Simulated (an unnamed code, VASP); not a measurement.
**Two plane-wave programs on HgTe**

```xyz
6
Lattice="4.5181 0.0000 0.0000 -2.2591 3.9128 0.0000 0.0000 0.0000 10.2644" Properties=species:S:1:pos:R:3 pbc="T T T"
Hg    0.7848    1.3593    0.0000
Hg   -1.4742    2.5535    6.8430
Hg    2.9485    0.0000    3.4215
Te    1.0300    1.7840    5.1322
Te   -1.2291    2.1288    1.7107
Te    2.4581    0.0000    8.5537
```

Alike in both runs: task relaxation of cell and atoms; functional PBE; dispersion D3(BJ); k mesh 12 × 12 × 4; occupations gaussian, width 0.02 eV; no spin polarisation.

|  | VASP | unnamed code |
| --- | --- | --- |
| version | VASP 6.6.1 | unnamed code |
| potentials or method | VASP PAW PBE potentials, release 64 (Hg, Te), cutoff 600 eV | scalar-relativistic, plane waves, PAW |
| valence electrons in the cell | 54 | 108 |

The unnamed code gave:

* gap on the k mesh at the Fermi level, each at its own relaxed structure (eV): 0.43
* relaxed volume (Å³/atom): 30.28
* relaxed length of the cell vector where the two differ most (Å): 4.523

Task: Estimate VASP's values.

Result: gap on the k mesh at the Fermi level, each at its own relaxed structure (eV): 0.40; relaxed volume (Å³/atom): 30.34; relaxed length of the cell vector where the two differ most (Å): 4.529.

VASP's potentials hold 54 valence electrons a cell and the unnamed code's 108, so a difference there can come from the potentials and not from the codes.

Spin-orbit coupling is off throughout.

Time and hardware:

|  | VASP | unnamed code |
| --- | --- | --- |
| wall time | not given | 6.1 min |
| run on | 1 core | 1 thread |
| processor | Intel Xeon 6975P-C (Granite Rapids) | Intel Xeon at 2.5 GHz (Skylake/Cascade Lake) |
| launch command | `mpirun -np 1 vasp_std > vasp.out` | `dft run input.yaml --threads 1 --pin off --max-ram 2560MiB --backend cpu --events-out ev --progress --plain --runs-dir out` |

Each time is that of a single run on a shared host, so it is rough. The unnamed code's time covers its whole relaxation, of 3 steps. The unnamed code was a development build.
